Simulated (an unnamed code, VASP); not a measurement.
## MnO2: VASP beside the unnamed code

```
CELL_PARAMETERS angstrom
2.83741 0.00000 0.00000
-1.41870 2.45727 0.00000
0.00000 0.00000 4.57049
ATOMIC_POSITIONS crystal
Mn 0.00000 0.00000 0.50000
O 0.33333 0.66667 0.70629
O 0.66667 0.33333 0.29371
```

Change from the starting cell: volume scaled by 0.98.

Alike in both runs: task single point; functional LDA; k mesh 11 × 11 × 6; occupations fermi-dirac, width 0.05 eV; collinear spin.

```csv
,VASP,unnamed code
version,VASP 6.6.1,unnamed code
potentials or method,"VASP PAW LDA potentials, release 64 (Mn_pv, O), cutoff 520 eV","all-electron LAPW, scalar-relativistic"
```

The unnamed code gave:

- gap on the k mesh at the Fermi level (eV): 0.37
- least direct gap on the mesh (eV): 0.41
- pressure (GPa): -4.6
- traceless stress, the component that is largest in VASP (GPa): 1.33
- rms of the force components (eV/Å): 0.113
- net moment per atom (μB): 1.00
- size of the moment on the site where the two differ most (μB): 2.68

Problem. Which values does VASP return?

Solution. gap on the k mesh at the Fermi level (eV): 0.23; least direct gap on the mesh (eV): 0.27; pressure (GPa): -3.8; traceless stress, the component that is largest in VASP (GPa): 1.00; rms of the force components (eV/Å): 0.076; net moment per atom (μB): 1.00; size of the moment on the site where the two differ most (μB): 2.76.

LDA's correlation is that of Perdew and Zunger in VASP and of Perdew and Wang (1992) in the unnamed code. Site moments also hang on the region over which each program counts them. Atom by atom the forces differ by 0.037 eV/Å (rms over components). The unnamed code ran all-electron here, and VASP with PAW potentials.

How long it took:

|  | VASP | unnamed code |
| --- | --- | --- |
| wall time | not given | 16 s |
| run on | 1 core | 4 threads |
| processor | virtual AMD Turin | Arm Neoverse V2 |
| launch command | `mpirun -np 1 vasp_std > vasp.out` | `dft run input.yaml --threads 4 --pin off --max-ram 12288MiB --backend cpu --events-out ev --progress --plain --runs-dir out` |

Each time is that of a single run on a host shared with other jobs, which can slow it. A time includes anything else that the run computed. The unnamed code was a development build.
